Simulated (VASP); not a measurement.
Input of a VASP 6.6.1 run:

File INCAR:

```
SYSTEM = Pr2F
PREC = Accurate
ENCUT = 600
EDIFF = 1E-7
ISMEAR = 0
SIGMA = 0.1
LREAL = .False.
LASPH = .True.
NELM = 200
ALGO = Normal
ISIF = 3
LWAVE = .False.
LCHARG = .False.
GGA = PE
IBRION = 2
NSW = 90
EDIFFG = -0.04
GGA_COMPAT = .False.
NELMIN = 4
LMAXMIX = 6
```

Contents of KPOINTS:

```
Automatic mesh
0
Gamma
  6 6 6
  0 0 0
```

POSCAR

```
Pr2F
1.0
    4.8572332300      0.0000000000      0.0000000000
   -2.4286166100      4.2064873700      0.0000000000
    0.0000000000      0.0000000000      3.3890420500
Pr F
2 1
Direct
    0.3333333300      0.6666666700      0.5000000000
    0.6666666700      0.3333333300      0.5000000000
    0.0000000000      0.0000000000      0.5000000000
```

Potentials or basis: VASP PAW PBE potentials, release 64 (Pr_3, F), 4f in core.

Command:

```console
$ cat potpaw_PBE.64/Pr_3/POTCAR potpaw_PBE.64/F/POTCAR > POTCAR
$ mpirun -np 1 vasp_std > vasp.out
```

Estimate the band gap on the k mesh.

zero (an odd number of electrons rules out a gap without spin polarisation).

Estimate the relaxed cell.

a = 5.200 Å, b = 5.200 Å, c = 3.379 Å, α = 90.00°, β = 90.00°, γ = 120.00°.

Final structure:
```cif
data_structure
_symmetry_space_group_name_H-M 'P 1'
_symmetry_Int_Tables_number 1
_cell_length_a 5.2004
_cell_length_b 5.2004
_cell_length_c 3.3795
_cell_angle_alpha 90.000
_cell_angle_beta 90.000
_cell_angle_gamma 120.000
_cell_volume 79.15
loop_
_atom_site_label
_atom_site_type_symbol
_atom_site_fract_x
_atom_site_fract_y
_atom_site_fract_z
_atom_site_occupancy
Pr1 Pr 0.33333 0.66667 0.50000 1
Pr2 Pr 0.66667 0.33333 0.50000 1
F1 F 0.00000 0.00000 0.50000 1
```

Caveat: spin-orbit coupling is left out, which moves the levels of the heavy elements; the 4f electrons are frozen in the core, so they carry no moment and show no levels; the run has no spin polarisation. With open d or f shells a metallic result of PBE can be an artefact of self-interaction; +U or a hybrid may open a gap.

Timing: the PBE cell relaxation behind this (3 atoms in its input) took 1.7 min on one MPI rank of AMD EPYC 9R45 (Zen 5). The host was shared, so the time is rough.
